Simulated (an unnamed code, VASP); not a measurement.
## One calculation of AgPdCl3, two programs

```
Ag Pd Cl
1.0
     4.55715    0.00000    0.00000
     0.00000    4.55715    0.00000
     0.00000    0.00000    4.61426
Ag Pd Cl
1 1 3
Direct
  0.00000 0.00000 0.00000
  0.50000 0.50000 0.51500
  0.50000 0.50000 0.97500
  0.00000 0.50000 0.48500
  0.50000 0.00000 0.48500
```

Alike in both runs: task relaxation of cell and atoms; functional PBE; k mesh 4 × 4 × 4; occupations gaussian, width 0.1 eV; no spin polarisation.

|  | VASP | unnamed code |
| --- | --- | --- |
| version | VASP 6.6.1 | unnamed code |
| potentials or method | VASP PAW PBE potentials, release 64 (Ag, Pd, Cl), cutoff 600 eV | scalar-relativistic, plane waves, PAW |
| valence electrons in the cell | 42 | 58 |

|  | VASP | unnamed code | unnamed code less VASP |
| --- | --- | --- | --- |
| gap on the k mesh at the Fermi level, each at its own relaxed structure (eV) | none | none | - |
| relaxed volume (Å³/atom) | 25.80 | 25.98 | +0.179 |
| relaxed cell length with the largest relative difference (Å) | 5.185 | 5.198 | +0.0135 |

A gap of «none» marks a metal or a gap that the smearing closes. VASP's potentials hold 42 valence electrons a cell and the unnamed code's 58, so a difference there can come from the potentials and not from the codes.

Noted on VASP's run: the volume moved by over 15 %.

Time and hardware:

|  | VASP | unnamed code |
| --- | --- | --- |
| wall time | not given | 137 s |
| run on | 1 core | 1 thread |
| processor | Intel Xeon 6975P-C (Granite Rapids) | Arm Neoverse V1 |
| launch command | `mpirun -np 1 vasp_std > vasp.out` | `dft run input.yaml --threads 1 --pin off --max-ram 2560MiB --backend cpu --events-out ev --progress --plain --runs-dir out` |

Each run was timed once on a shared host, so it is rough. The unnamed code's time covers its whole relaxation, of 17 steps. The unnamed code was a development build.
